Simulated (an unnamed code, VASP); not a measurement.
**Two plane-wave programs on ZnS**

INCAR

```
  PREC = Accurate
  ENCUT = 520
  EDIFF = 1E-6
  ISMEAR = 0
  SIGMA = 0.05
  LREAL = False
  LASPH = True
  NELM = 100
  ALGO = Normal
  ISIF = 2
  LWAVE = False
  LCHARG = True
  GGA = PE
  LELF = True
  LVHAR = True
  NBANDS = 26
```

Contents of KPOINTS:

```
regular mesh
0
Gamma
  12 12 6
```

POSCAR

```
ZnS
1.0
    3.8109987816      0.0000000000      0.0714562272
   -1.9054993908      3.3004217586     -0.0357281136
    0.1168875000      0.0000000000      6.2340000000
Zn S
2 2
Direct
    0.3333333333      0.6666666667      0.0000000000
    0.6666666667      0.3333333333      0.5000000000
    0.3333333333      0.6666666667      0.3850000000
    0.6666666667      0.3333333333      0.8850000000
```

Input for the unnamed code:

```yaml
crystal:
  lattice:
    - [3.8109987816, 0.0, 0.0714562272]
    - [-1.9054993908, 3.3004217586, -0.0357281136]
    - [0.1168875, 0.0, 6.234]
  atoms:
    - { symbol: Zn, position: [0.3333333333, 0.6666666667, 0.0] }
    - { symbol: Zn, position: [0.6666666667, 0.3333333333, 0.5] }
    - { symbol: S, position: [0.3333333333, 0.6666666667, 0.385] }
    - { symbol: S, position: [0.6666666667, 0.3333333333, 0.885] }
basis:
  ecutwfc: 420
kpoints:
  mp_grid: { grid: [12, 12, 6] }
hamiltonian:
  xc: pbe
scf:
  occupations: { method: gaussian, width: 0.05 }
output:
  forces: true
  stress: true
  eigenvalues: true
  write_density: true
  write_potential: true
  elf: true
  volumetric_format: npy
```

Change from the starting cell: strain +0.0375 x Voigt [0, 0, 0, 0, 1, 0], atoms carried along.

Alike in both runs: task single point; functional PBE; k mesh 12 × 12 × 6; occupations gaussian, width 0.05 eV; no spin polarisation.

|  | VASP | unnamed code |
| --- | --- | --- |
| version | VASP 6.6.1 | unnamed code |
| potentials or method | VASP PAW PBE potentials, release 64 (Zn, S) | scalar-relativistic, plane waves, PAW |
| plane-wave cutoff (eV) | 520 | 420 |
| valence electrons in the cell | 36 | 36 |

|  | VASP | unnamed code | unnamed code less VASP |
| --- | --- | --- | --- |
| gap on the k mesh at the Fermi level (eV) | 2.18 | 2.18 | -0.006 |
| least direct gap on the mesh (eV) | 2.18 | 2.18 | -0.006 |
| pressure (GPa) | 2.5 | 2.4 | -0.16 |
| traceless stress, the component that is largest in VASP (GPa) | -1.37 | -1.35 | +0.023 |
| rms of the force components (eV/Å) | 0.206 | 0.204 | -0.0021 |

Atom by atom the forces differ by 0.002 eV/Å (rms over components). The functional is the same, so the differences come from potentials, cutoffs and numerics.

Run times:

|  | unnamed code | VASP |
| --- | --- | --- |
| wall time | 39 s | not given |
| run on | 1 thread | 1 core |
| processor | Arm Neoverse V2 | virtual AMD Turin |
| launch command | `dft run input.yaml --threads 1 --pin off --max-ram 2560MiB --backend cpu --events-out ev --progress --plain --runs-dir out` | `mpirun -np 1 vasp_std > vasp.out` |

Each run was timed once on a host shared with other jobs, which can slow it. A run may also have computed things that aren't shown. The unnamed code was a development build.
